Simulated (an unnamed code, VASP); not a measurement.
**FeGe in VASP and in the unnamed code**

```
Ge Fe
1.0
     4.68900    0.00000    0.00000
     0.00000    4.68900    0.00000
     0.00000    0.00000    4.68900
Ge Fe
4 4
Direct
  0.15800 0.34200 0.65800
  0.34200 0.65800 0.15800
  0.65800 0.15800 0.34200
  0.84200 0.84200 0.84200
  0.86500 0.63500 0.36500
  0.63500 0.36500 0.86500
  0.36500 0.86500 0.63500
  0.13500 0.13500 0.13500
```

Alike in both runs: task single point; functional PBEsol; k mesh 5 × 5 × 5; occupations fermi-dirac, width 0.05 eV; collinear spin; fixed moment 15 μB.

|  | VASP | unnamed code |
| --- | --- | --- |
| version | VASP 6.6.1 | unnamed code |
| potentials or method | VASP PAW PBE potentials, release 64 (Ge_d, Fe) | unnamed-code PAW |
| plane-wave cutoff (eV) | 520 | 420 |
| valence electrons in the cell | 88 | 120 |

The unnamed code gave:

| Item | Value |
| --- | --- |
| rms of the force components (eV/Å) | 0.501 |
| net moment per atom (μB) | 1.87 |
| size of the moment on the site where the two differ most (μB) | 3.15 |

**Question.** What did VASP give for the same quantities?

**Answer.** rms of the force components (eV/Å): 0.502; net moment per atom (μB): 1.88; size of the moment on the site where the two differ most (μB): 3.24.

VASP's potentials were made for PBE, not for PBEsol. Site moments also hang on the region over which each program counts them. Atom by atom the forces differ by 0.001 eV/Å (rms over components). VASP's potentials hold 88 valence electrons a cell and the unnamed code's 120, so a difference there can come from the potentials and not from the codes.

Run times:

|  | VASP | unnamed code |
| --- | --- | --- |
| wall time | not given | 6.3 s |
| run on | 1 core | 4 threads |
| processor | AMD EPYC 7R13 (Zen 3) | Arm Neoverse V2 |
| launch command | `mpirun -np 1 vasp_std > vasp.out` | `dft run input.yaml --threads 4 --pin off --max-ram 11264MiB --backend cpu --events-out ev --progress --plain --runs-dir out` |

Each time is that of a single run on a shared host, so it is rough. A time includes anything else that the run computed. The unnamed code was a development build. These times show the scale of the cost.
